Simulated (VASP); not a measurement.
Write the native input for VASP 6.6.1 that does the following.

| Property | Result |
| --- | --- |
| Task | single point |
| Functional | LDA |
| Potentials or basis | VASP PAW LDA potentials, release 64 (In_d, P) |
| Cutoff | 500 eV |
| k mesh | 4 × 4 × 4 |
| Occupations | gaussian, width 0.05 eV |
| Spin | no spin polarisation |
| Dipole correction | no |
| Further INCAR settings | ALGO = Normal; EDIFF = 1e-06; NBANDS = 16 |

The structure of InP lies in POSCAR:

```
InP
1.0
    0.0073262500      2.9305000000      2.9305000000
    2.9378262500      0.0000000000      2.9378262500
    2.9305000000      2.9305000000      0.0073262500
In P
1 1
Direct
    0.0000000000      0.0000000000      0.0000000000
    0.7500000000      0.7500000000      0.7500000000
```

This cell differs from its parent crystal: strain +0.0050 x Voigt [0, 0, 0, 0, 1, 0].

The input as run:

INCAR

```
PREC = Accurate ; ENCUT = 500
EDIFF = 1E-6 ; ISMEAR = 0
SIGMA = 0.05 ; LREAL = F
LASPH = T ; NELM = 120
ALGO = Normal ; ISIF = 2
LWAVE = F ; LCHARG = F
NBANDS = 16 ; GGA_COMPAT = F
```

KPOINTS

```
regular mesh
0
Gamma
  4 4 4
```

Potentials or basis: VASP PAW LDA potentials, release 64 (In_d, P).

Command:

```console
$ cat potpaw_LDA.64/In_d/POTCAR potpaw_LDA.64/P/POTCAR > POTCAR
$ mpirun -np 1 vasp_std > vasp.out
```

It gave:

```yaml
Pressure: -1.0 GPa
Largest_force: 0.037 eV/Å
Band_gap_on_the_k_mesh: 0.48 eV, direct
```

Caveat: the k points lie up to 0.46 Å⁻¹ apart; the cell differs from its parent crystal (strain +0.0050 x Voigt [0, 0, 0, 0, 1, 0]); spin-orbit coupling is left out, which moves the levels of the heavy elements.

Wall time 7.6 s on 1 thread of Intel(R) Xeon(R) 6975P-C (Granite Rapids), on a shared host, peak memory 0.14 GiB.
